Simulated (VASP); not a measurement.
# Rb3Sn in VASP: a series of runs

The runs below take Rb3Sn through single point, with PBE.

All numbers are computed with VASP 6.6.1; they aren't measurements. Logs are shortened: lines on timing, memory, paths and dates and some standing lists are left out, and cuts for length are marked.

**1. The cell of the first run**

It takes space group Fm-3m (No. 225, cubic). Conventional cell: a = 9.379 Å, b = 9.379 Å, c = 9.379 Å, α = 90.00°, β = 90.00°, γ = 90.00°. Within 5.3 Å of Sn (site symmetry m-3m) lie 14 Rb at 4.06 to 4.69 Å. Within 5.3 Å of Rb (site symmetry m-3m) lie 8 Rb at 4.06 Å and 6 Sn at 4.69 Å. Rb (site symmetry -43m) has 4 Sn at 4.06 Å and 10 Rb at 4.06 to 4.69 Å within 5.3 Å.

**2. Single point, PBE**

INCAR reads:

```
ALGO     = Normal         # electronic algorithm
EDIFF    = 1E-7           # SCF threshold, eV
ENCUT    = 520            # plane-wave cutoff, eV
GGA      = PE             # functional
ISIF     = 2              # what is computed and relaxed
ISMEAR   = -1             # smearing method
LASPH    = T              # aspherical terms in the spheres
LCHARG   = F              # write CHGCAR
LREAL    = F              # projectors in reciprocal space
LWAVE    = F              # write WAVECAR
NBANDS   = 28             # bands
NELM     = 60             # most SCF steps
PREC     = Accurate       # precision mode
SIGMA    = 0.05           # smearing width, eV
```

KPOINTS reads:

```
k-points
0
Gamma
  5 5 5
```

POSCAR reads:

```
Rb3Sn
1.0
    0.0000000000      4.6894364488      4.6894364488
    4.6894364488      0.0000000000      4.6894364488
    4.6894364488      4.6894364488      0.0000000000
Sn Rb
1 3
Direct
    0.0000000000      0.0000000000      0.0000000000
    0.5000000000      0.5000000000      0.5000000000
    0.7500000000      0.7500000000      0.7500000000
    0.2500000000      0.2500000000      0.2500000000
```

Potentials or basis: VASP PAW PBE potentials, release 64 (Sn_d, Rb_sv).

Command:

```bash
$ cat potpaw_PBE.64/Sn_d/POTCAR potpaw_PBE.64/Rb_sv/POTCAR > POTCAR
$ mpirun -np 1 vasp_std > vasp.out
```

OUTCAR:

```text
EDIFF = 1E-7
   ENCUT = 520
   GGA = PE
   ISIF = 2
   ISMEAR = -1
   LASPH = T
   LREAL = F
   NELM = 60
   PREC = Accurate

 ion  position               nearest neighbor table
   1  0.000  0.000  0.000-   3 4.06   3 4.06   3 4.06   3 4.06   4 4.06   4 4.06   4 4.06   4 4.06
                             2 4.69   2 4.69   2 4.69   2 4.69   2 4.69   2 4.69
   2  0.500  0.500  0.500-   4 4.06   4 4.06   4 4.06   3 4.06   4 4.06   3 4.06   3 4.06   3 4.06
                             1 4.69   1 4.69   1 4.69   1 4.69   1 4.69   1 4.69
   3  0.750  0.750  0.750-   2 4.06   2 4.06   2 4.06   1 4.06   2 4.06   1 4.06   1 4.06   1 4.06
                             4 4.69   4 4.69   4 4.69   4 4.69   4 4.69   4 4.69
   4  0.250  0.250  0.250-   1 4.06   1 4.06   1 4.06   1 4.06   2 4.06   2 4.06   2 4.06   2 4.06
                             3 4.69   3 4.69   3 4.69   3 4.69   3 4.69   3 4.69

  LATTYP: Found a face centered cubic cell.
 ALAT       =     9.3788728976

  Lattice vectors:

 A1 = (   0.0000000000,   4.6894364488,   4.6894364488)
 A2 = (   4.6894364488,   0.0000000000,   4.6894364488)
 A3 = (   4.6894364488,   4.6894364488,   0.0000000000)

Analysis of symmetry for initial positions (statically):
=====================================================================
 Subroutine PRICEL returns:
 Original cell was already a primitive cell.

 Routine SETGRP: Setting up the symmetry group for a
 face centered cubic supercell.

 Subroutine GETGRP returns: Found 48 space group operations
 (whereof 48 operations were pure point group operations)
 out of a pool of 48 trial point group operations.

The static configuration has the point symmetry O_h .

Analysis of symmetry for dynamics (positions and initial velocities):
=====================================================================
 Subroutine PRICEL returns:
 Original cell was already a primitive cell.

 Routine SETGRP: Setting up the symmetry group for a
 face centered cubic supercell.

 Subroutine GETGRP returns: Found 48 space group operations
 (whereof 48 operations were pure point group operations)
 out of a pool of 48 trial point group operations.

The dynamic configuration has the point symmetry O_h .

 Subroutine INISYM returns: Found 48 space group operations
 (whereof 48 operations are pure point group operations),
 and found     1 'primitive' translations

----------------------------------------------------------------------------------------

                                     Primitive cell
[... 80 lines left out ...]
   EDIFF  = 0.1E-06   stopping-criterion for ELM
   LREAL  =      F    real-space projection
   EDIFFG = 0.1E-05   stopping-criterion for IOM
   NSW    =      0    number of steps for IOM
   IBRION =     -1    ionic relax: 0-MD 1-quasi-New 2-CG
   NFREE  =      0    steps in history (QN), initial steepest desc. (CG)
   ISIF   =      2    stress and relaxation
   ISYM   =      2    0-nonsym 1-usesym 2-fastsym
   POTIM  = 0.5000    time-step for ionic-motion
   TEBEG  =    0.0;   TEEND  =   0.0 temperature during run
   PSTRESS=    0.0 pullay stress
   NELECT =      41.0000    total number of electrons
   NUPDOWN=      -1.0000    fix difference up-down
   EMIN   =  10.00;   EMAX   =-10.00  energy-range for DOS
   EFERMI =   0.00;   METHOD = LEGACY
   ISMEAR =    -1;   SIGMA  =   0.05  broadening in eV -4-tet -1-fermi 0-gaus
   EFERMI_NEDOS =   21; number of points for ismear=-14 and -15
   IALGO  =     38    algorithm
   IMIX   =      4    mixing-type and parameters
     AMIX     =   0.40;   BMIX     =  1.00
     AMIX_MAG =   1.60;   BMIX_MAG =  1.00
  volume/ion in A,a.u.               =      51.56       347.96
  Fermi-wavevector in a.u.,A,eV,Ry     =   0.955444  1.805528 12.420407  0.912874
  Thomas-Fermi vector in A             =   2.084283
   LORBIT       =      0    0 simple, 1 ext, 2 COOP (PROOUT), +10 PAW based schemes
   GGA     = PE    functional components
   LHFCALC =     F    Hartree Fock is set to
   AEXX    =    0.0000 exact exchange contribution
   IVDW    =     0    specifies the selected vdW correction
   LEPSILON=     F    determine dielectric tensor
   LRPA    =     F    only Hartree local field effects (RPA)
 non-spin polarized calculation
  energy-cutoff  :      520.00
  volume of cell :      206.25
 maximum number of plane-waves:      5601
 NGX is ok and might be reduce to    50
   NGX = 25   NGY = 25   NGZ = 25

 number of electron      41.0000007 magnetization

 Free energy of the ion-electron system (eV)
  ---------------------------------------------------
  ext. energy  EPLUGINS =         0.00000000
  ---------------------------------------------------
  free energy    TOTEN  =        -6.62424575 eV

  energy without entropy =       -6.54762062  energy(sigma->0) =       -6.58593319

 E-fermi :   1.2959     XC(G=0):  -7.1010

 val. band max:        1.2784542424   @ k =   0.2000   0.0000   0.0000
 cond. band min:       1.3054105977   @ k =   0.4000   0.2000   0.0000
 fundamental gap:      0.0269563553
 Fermi energy:         1.2958820271

 k-point     1 :       0.0000    0.0000    0.0000
  band No.  band energies     occupation
      1     -27.4300      2.00000
      2     -26.6840      2.00000
      3     -26.6739      2.00000
      4     -19.2002      2.00000
      5     -19.2002      2.00000
      6     -19.2002      2.00000
[... 299 lines left out ...]
     27       4.7822      0.00000
     28       5.0537      0.00000

------------------------ aborting loop because EDIFF is reached ----------------------------------------

  FORCE on cell =-STRESS in cart. coord.  units (eV):
  Direction    XX          YY          ZZ          XY          YZ          ZX
  --------------------------------------------------------------------------------------
  -------------------------------------------------------------------------------------
  Total       -0.1634764     -0.1634764     -0.1634764     -0.0000000      0.0000000      0.0000000
  in kB       -1.2699125     -1.2699125     -1.2699125     -0.0000000      0.0000000      0.0000000
  external PRESSURE =      -1.2699125 kB  Pullay stress =       0.0000000 kB

 VOLUME and BASIS-vectors are now :
 -----------------------------------------------------------------------------
  energy-cutoff  :      520.00
  volume of cell :      206.25
      direct lattice vectors                 reciprocal lattice vectors
     0.000000000  4.689436449  4.689436449    -0.106622620  0.106622620  0.106622620
     4.689436449  0.000000000  4.689436449     0.106622620 -0.106622620  0.106622620
     4.689436449  4.689436449  0.000000000     0.106622620  0.106622620 -0.106622620

 POSITION                                       TOTAL-FORCE (eV/Angst)
 -----------------------------------------------------------------------------------
      0.00000      0.00000      0.00000         0.000000     -0.000000      0.000000
      4.68944      4.68944      4.68944         0.000000     -0.000000      0.000000
      7.03415      7.03415      7.03415        -0.000000     -0.000000     -0.000000
      2.34472      2.34472      2.34472         0.000000      0.000000      0.000000
 -----------------------------------------------------------------------------------
    total drift:                               -0.000000     -0.000000     -0.000000

  FREE ENERGIE OF THE ION-ELECTRON SYSTEM (eV)
  ---------------------------------------------------
  free  energy   TOTEN  =        -6.6242457477 eV

  energy  without entropy=       -6.5476206227  energy(sigma->0) =       -6.58593319
```

Run time: 2.1 min. Hardware: 1 thread of Intel Xeon 8259CL, shared host; peak memory 0.36 GiB.

What came out:

```
Free energy            : -6.6242 eV
Pressure               : -0.1 GPa
Band gap on the k mesh : zero (an odd number of electrons rules out a gap without spin polarisation)
```

Levels at points of the mesh, in eV from the Fermi level:
```
           k point  band 16  band 17  band 18  band 19  band 20  band 21  band 22  band 23  band 24  band 25
(0.00, 0.00, 0.00)   -12.03   -12.03    -6.03     0.02     0.02     0.02     0.02     1.96     1.96     2.91
```

Caveat: spin-orbit coupling is left out, which moves the levels of the heavy elements.

[end of part 1 of 2]

The gap in the log of VASP goes by the Fermi energy; the results here count the filled bands.